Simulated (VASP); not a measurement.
# ZnH12Cl2O6 in VASP: notebook

Runs on ZnH12Cl2O6. Level: PBE+D3(BJ). Tasks: single point.

Everything below comes from runs of VASP 6.6.1. Logs are shortened: lines on timing, memory, paths and dates and some standing lists are left out, and cuts for length are marked.

## (1) The cell of the first run

The cell holds a disordered packing, 21 atoms: a = 6.266 Å, b = 6.266 Å, c = 6.266 Å, α = 90.00°, β = 90.00°, γ = 90.00°.

## (2) Single point, PBE+D3(BJ)

INCAR

```
SYSTEM = ZnH12Cl2O6
  PREC = Accurate
  ENCUT = 520
  EDIFF = 1E-6
  ISMEAR = -1
  SIGMA = 0.02
  LREAL = .False.
  LASPH = .True.
  NELM = 120
  ALGO = Normal
  ISIF = 2
  LWAVE = .False.
  LCHARG = .True.
  GGA = PE
  IVDW = 12
  LELF = .True.
  LVHAR = .True.
  NBANDS = 53
  GGA_COMPAT = .False.
```

KPOINTS

```
regular mesh
0
Gamma
  1 1 1
  0 0 0
```

POSCAR

```
ZnH12Cl2O6
1.0
    6.2658270000      0.0000000000      0.0000000000
    0.0000000000      6.2658270000      0.0000000000
    0.0000000000      0.0000000000      6.2658270000
O H Zn Cl
6 12 1 2
Direct
    0.5841846575      0.5948456604      0.0218965509
    0.2077459208      0.7586229240      0.8409903433
    0.2340153981      0.1630910014      0.8041715802
    0.8945666709      0.4609926192      0.6591787485
    0.3776995439      0.2347814582      0.3785134827
    0.4480972743      0.6657381380      0.4645356471
    0.6883528703      0.6770056052      0.1027318501
    0.6489167352      0.4415059656      0.0357335113
    0.1827691700      0.9213628145      0.8444376137
    0.0883522638      0.6858950941      0.7734014999
    0.0963799352      0.2322758033      0.7575217126
    0.3020670695      0.1482485871      0.6602640003
    0.9123616085      0.4241419369      0.5149838960
    0.7858818956      0.3656979358      0.7369817264
    0.5044665293      0.1970689583      0.2922359650
    0.4243174923      0.3606068281      0.4471396992
    0.3762631812      0.7216924438      0.5952286905
    0.5932975807      0.6399634079      0.5110578380
    0.2947735391      0.6667435919      0.1369013220
    0.7698425124      0.1568827227      0.0338502803
    1.0194823445      0.7953140104      0.3131589812
```

Potentials or basis: VASP PAW PBE potentials, release 64 (O, H, Zn, Cl).

The run is started by

```sh
$ cat potpaw_PBE.64/O/POTCAR potpaw_PBE.64/H/POTCAR potpaw_PBE.64/Zn/POTCAR potpaw_PBE.64/Cl/POTCAR > POTCAR
$ mpirun -np 1 vasp_gam > vasp.out
```

OUTCAR:

```text
SYSTEM = ZnH12Cl2O6
   PREC = Accurate
   ENCUT = 520
   EDIFF = 1E-6
   ISMEAR = -1
   LREAL = .False.
   LASPH = .True.
   NELM = 120
   ISIF = 2
   GGA = PE
   IVDW = 12
 IVDW          = 12

 ion  position               nearest neighbor table
   1  0.584  0.595  0.022-   7 0.97   8 1.05  19 2.00
   2  0.208  0.759  0.841-  10 0.97   9 1.03  19 2.02
   3  0.234  0.163  0.804-  12 1.00  11 1.01
   4  0.895  0.461  0.659-  13 0.94  14 1.03
   5  0.378  0.235  0.379-  16 0.94  15 0.99
   6  0.448  0.666  0.465-  18 0.97  17 1.00  19 2.27
   7  0.688  0.677  0.103-   1 0.97
   8  0.649  0.442  0.036-   1 1.05
   9  0.183  0.921  0.844-   2 1.03
  10  0.088  0.686  0.773-   2 0.97
  11  0.096  0.232  0.758-   3 1.01
  12  0.302  0.148  0.660-   3 1.00
  13  0.912  0.424  0.515-   4 0.94
  14  0.786  0.366  0.737-   4 1.03
  15  0.504  0.197  0.292-   5 0.99
  16  0.424  0.361  0.447-   5 0.94
  17  0.376  0.722  0.595-   6 1.00
  18  0.593  0.640  0.511-   6 0.97
  19  0.295  0.667  0.137-   1 2.00   2 2.02  21 2.20   6 2.27
  20  0.770  0.157  0.034-
  21  0.019  0.795  0.313-  19 2.20

  LATTYP: Found a simple cubic cell.
 ALAT       =     6.2658270000

  Lattice vectors:

 A1 = (   6.2658270000,   0.0000000000,   0.0000000000)
 A2 = (   0.0000000000,   6.2658270000,   0.0000000000)
 A3 = (   0.0000000000,   0.0000000000,   6.2658270000)

Analysis of symmetry for initial positions (statically):
=====================================================================
 Subroutine PRICEL returns:
 Original cell was already a primitive cell.

 Routine SETGRP: Setting up the symmetry group for a
 simple cubic supercell.

 Subroutine GETGRP returns: Found  1 space group operations
 (whereof  1 operations were pure point group operations)
 out of a pool of 48 trial point group operations.

The static configuration has the point symmetry C_1 .

Analysis of symmetry for dynamics (positions and initial velocities):
=====================================================================
 Subroutine PRICEL returns:
 Original cell was already a primitive cell.

 Routine SETGRP: Setting up the symmetry group for a
 simple cubic supercell.

 Subroutine GETGRP returns: Found  1 space group operations
 (whereof  1 operations were pure point group operations)
 out of a pool of 48 trial point group operations.

The dynamic configuration has the point symmetry C_1 .

[... 115 lines left out ...]
   NSW    =      0    number of steps for IOM
   IBRION =     -1    ionic relax: 0-MD 1-quasi-New 2-CG
   NFREE  =      0    steps in history (QN), initial steepest desc. (CG)
   ISIF   =      2    stress and relaxation
   ISYM   =      2    0-nonsym 1-usesym 2-fastsym
   POTIM  = 0.5000    time-step for ionic-motion
   TEBEG  =    0.0;   TEEND  =   0.0 temperature during run
   PSTRESS=    0.0 pullay stress
   NELECT =      74.0000    total number of electrons
   NUPDOWN=      -1.0000    fix difference up-down
   EMIN   =  10.00;   EMAX   =-10.00  energy-range for DOS
   EFERMI =   0.00;   METHOD = LEGACY
   ISMEAR =    -1;   SIGMA  =   0.02  broadening in eV -4-tet -1-fermi 0-gaus
   EFERMI_NEDOS =   21; number of points for ismear=-14 and -15
   IALGO  =     38    algorithm
   IMIX   =      4    mixing-type and parameters
     AMIX     =   0.40;   BMIX     =  1.00
     AMIX_MAG =   1.60;   BMIX_MAG =  1.00
  volume/ion in A,a.u.               =      11.71        79.05
  Fermi-wavevector in a.u.,A,eV,Ry     =   1.096917  2.072872 16.370889  1.203226
  Thomas-Fermi vector in A             =   2.233267
   LORBIT       =      0    0 simple, 1 ext, 2 COOP (PROOUT), +10 PAW based schemes
   GGA     = PE    functional components
   LHFCALC =     F    Hartree Fock is set to
   AEXX    =    0.0000 exact exchange contribution
   IVDW    =    12    specifies the selected vdW correction
   LEPSILON=     F    determine dielectric tensor
   LRPA    =     F    only Hartree local field effects (RPA)
 non-spin polarized calculation
  energy-cutoff  :      520.00
  volume of cell :      246.00
 maximum number of plane-waves:      3310
 NGX is ok and might be reduce to    48

 number of electron      73.9999992 magnetization

 Free energy of the ion-electron system (eV)
  ---------------------------------------------------
  ext. energy  EPLUGINS =         0.00000000
  ---------------------------------------------------
  free energy    TOTEN  =       -94.19122843 eV

  energy without entropy =      -94.19122843  energy(sigma->0) =      -94.19122843

 E-fermi :  -1.2973     XC(G=0):  -7.4337

 val. band max:       -1.7880297491   @ k =   0.0000   0.0000   0.0000
 cond. band min:       1.4452080228   @ k =   0.0000   0.0000   0.0000
 fundamental gap:      3.2332377719
 Fermi energy:        -1.2972815529

 k-point     1 :       0.0000    0.0000    0.0000
  band No.  band energies     occupation
      1     -22.2336      2.00000
      2     -21.9387      2.00000
      3     -21.8438      2.00000
      4     -21.5938      2.00000
      5     -21.2777      2.00000
      6     -20.8161      2.00000
[... 41 lines left out ...]
     48       7.4914      0.00000
     49       7.7614      0.00000
 [bands above 49 left out]

------------------------ aborting loop because EDIFF is reached ----------------------------------------

 Edisp (eV)   -1.18779

 E8    (eV) :    -0.3113

  FORCE on cell =-STRESS in cart. coord.  units (eV):
  Direction    XX          YY          ZZ          XY          YZ          ZX
  --------------------------------------------------------------------------------------
  -------------------------------------------------------------------------------------
  Total      -0.85488     1.33342     0.56197     0.31566     0.52351     1.29280
  in kB      -5.56779     8.68445     3.66007     2.05587     3.40957     8.41992
  external pressure =        2.26 kB  Pullay stress =        0.00 kB

 VOLUME and BASIS-vectors are now :
 -----------------------------------------------------------------------------
  energy-cutoff  :      520.00
  volume of cell :      246.00
      direct lattice vectors                 reciprocal lattice vectors
     6.265827000  0.000000000  0.000000000     0.159595852  0.000000000  0.000000000
     0.000000000  6.265827000  0.000000000     0.000000000  0.159595852  0.000000000
     0.000000000  0.000000000  6.265827000     0.000000000  0.000000000  0.159595852

 POSITION                                       TOTAL-FORCE (eV/Angst)
 -----------------------------------------------------------------------------------
      3.66040      3.72720      0.13720        -0.054080     -0.862231      0.339534
      1.30170      4.75340      5.26950         0.478298      0.263729     -0.244812
      1.46630      1.02190      5.03880        -0.829840      0.194567     -1.516953
      5.60520      2.88850      4.13030        -1.153800     -0.029196      2.661208
      2.36660      1.47110      2.37170        -0.041508     -1.308925     -0.815654
      2.80770      4.17140      2.91070         0.058776      0.069176      0.717832
[... 13 lines left out ...]
      4.82370      0.98300      0.21210        -0.322101      0.633382      0.039762
      0.12207      4.98330      1.96220        -0.265709     -0.356158     -0.292731
 -----------------------------------------------------------------------------------
    total drift:                               -0.000114      0.000363     -0.002347

  FREE ENERGIE OF THE ION-ELECTRON SYSTEM (eV)
  ---------------------------------------------------
  free  energy   TOTEN  =       -95.3790151619 eV

  energy  without entropy=      -95.3790151619  energy(sigma->0) =      -95.37901516
```

It took 43 s on 1 thread of Intel Xeon (Emerald Rapids), shared host; peak memory 0.32 GiB.

Results:

```yaml
Free_energy: -95.3790 eV
Pressure: 0.2 GPa
Largest_force: 2.901 eV/Å
Dispersion_energy_per_atom: -0.057 eV
```

Forces in eV/Å, atoms in the order of the input:
```
O   -0.054 -0.862  0.340
O    0.478  0.264 -0.245
O   -0.830  0.195 -1.517
O   -1.154 -0.029  2.661
O   -0.042 -1.309 -0.816
O    0.059  0.069  0.718
H    0.497  0.608  0.146
H   -0.556  0.107 -0.177
H    0.158 -0.008 -0.253
H   -0.641 -0.267 -0.083
H    0.729 -0.267  0.771
H    0.051  0.045  0.552
H    0.032 -0.634 -1.890
H    1.278  0.523 -0.737
H   -0.200 -0.333 -0.206
H    0.222  1.667  0.773
H   -0.122 -0.126 -0.299
H    0.599  0.102  0.048
Zn   0.083 -0.022  0.467
Cl  -0.322  0.633  0.040
Cl  -0.266 -0.356 -0.293
```

Stress tensor (GPa, compression positive):
```
-0.56  0.21  0.84
 0.21  0.87  0.34
 0.84  0.34  0.37
```

Levels at points of the mesh, in eV from the Fermi level:
```csv
k point,band 33,band 34,band 35,band 36,band 37,band 38,band 39,band 40,band 41,band 42
"(0.00, 0.00, 0.00)",-1.66,-1.50,-0.89,-0.70,-0.49,2.74,5.13,5.55,6.88,7.03
```

Caveat: the k points lie up to 1.00 Å⁻¹ apart, too coarse for converged energies, forces and pressures.

## (3) Single point, PBE+D3(BJ)

INCAR

```
PREC     = Accurate       # precision mode
ENCUT    = 520            # plane-wave cutoff, eV
EDIFF    = 1E-6           # SCF threshold, eV
ISMEAR   = -1             # smearing method
SIGMA    = 0.02           # smearing width, eV
LREAL    = F              # projectors in reciprocal space
LASPH    = T              # aspherical terms in the spheres
NELM     = 120            # most SCF steps
ALGO     = Normal         # electronic algorithm
ISIF     = 2              # what is computed and relaxed
LWAVE    = F              # write WAVECAR
LCHARG   = F              # write CHGCAR
GGA      = PE             # functional
IVDW     = 12             # dispersion correction
NBANDS   = 53             # bands
GGA_COMPAT= F
```

KPOINTS

```
Automatic mesh
0
Gamma
  1 1 1
```

POSCAR

```
ZnH12Cl2O6
1.0
    6.2658270000      0.0000000000      0.0000000000
    0.0000000000      6.2658270000      0.0000000000
    0.0000000000      0.0000000000      6.2658270000
O H Zn Cl
6 12 1 2
Direct
    0.5643309335      0.6016604033      0.0779625738
    0.1937653242      0.6888795366      0.8574765949
    0.2261792418      0.0775316650      0.7332312239
    0.8518588209      0.4993115833      0.6994128628
    0.3751938890      0.2640353779      0.3868124671
    0.4853150271      0.6668712685      0.5178087426
    0.6917363023      0.6681480354      0.1619259517
    0.6148430207      0.4504433333      0.0627530891
    0.2169386419      0.8381495372      0.7977239078
    0.0659450061      0.6122735275      0.7995273409
    0.0719936889      0.0939700378      0.7607774680
    0.2589123511      0.1287778932      0.5851103135
    0.9373223997      0.4359201108      0.5926591973
    0.8169871272      0.3775878268      0.7959683534
    0.4731059444      0.1859291678      0.2887727350
    0.4650942326      0.3826310557      0.4417932381
    0.3930047861      0.6673181369      0.6398676504
    0.6256795791      0.6382876514      0.5826046586
    0.2804897103      0.6751383337      0.1576966616
    0.7567716121      0.1999416837      0.0185290784
    1.0078797260      0.7881960354      0.3262777603
```

Potentials or basis: VASP PAW PBE potentials, release 64 (O, H, Zn, Cl).

The run is started by

```sh
$ cat potpaw_PBE.64/O/POTCAR potpaw_PBE.64/H/POTCAR potpaw_PBE.64/Zn/POTCAR potpaw_PBE.64/Cl/POTCAR > POTCAR
$ mpirun -np 1 vasp_gam > vasp.out
```

Run time: 41 s. Hardware: 1 thread of Intel Xeon 8481C, shared host; peak memory 0.32 GiB.

It converged, with:

| Item | Value |
| --- | --- |
| Free energy | -95.7974 eV |
| Pressure | 1.9 GPa |
| Largest force | 2.783 eV/Å |
| Dispersion energy per atom | -0.057 eV |

Forces in eV/Å, atoms in the order of the input:
```
O    1.896  1.700  1.122
O    0.621 -0.361 -0.321
O   -0.715 -0.200  0.213
O   -0.170  1.048  0.325
O    0.634 -0.190 -0.740
O    0.763 -0.129 -0.630
H   -1.522 -0.502 -0.901
H   -0.004 -0.765 -0.248
H   -0.431  0.306 -0.209
H   -0.419  0.444  0.042
H    0.423  0.200 -0.123
H    0.127 -0.046  0.251
H    0.761 -0.512 -1.609
H   -0.356 -0.278  0.615
H   -0.455  0.318  0.317
H   -0.455 -0.012  0.063
H   -0.867  0.007  0.805
H    0.314 -0.008 -0.080
Zn   0.162 -0.285  0.592
Cl   0.112 -0.809  0.388
Cl  -0.418  0.073  0.127
```

Stress tensor (GPa, compression positive):
```
 0.05 -1.15 -1.65
-1.15  2.24 -0.47
-1.65 -0.47  3.40
```

Levels at points of the mesh, in eV from the Fermi level:
```tsv
k point	band 33	band 34	band 35	band 36	band 37	band 38	band 39	band 40	band 41	band 42
(0.00, 0.00, 0.00)	-1.33	-1.14	-0.89	-0.55	-0.48	3.52	5.83	6.12	7.47	7.58
```

Caveat: the k points lie up to 1.00 Å⁻¹ apart, too coarse for converged energies, forces and pressures.
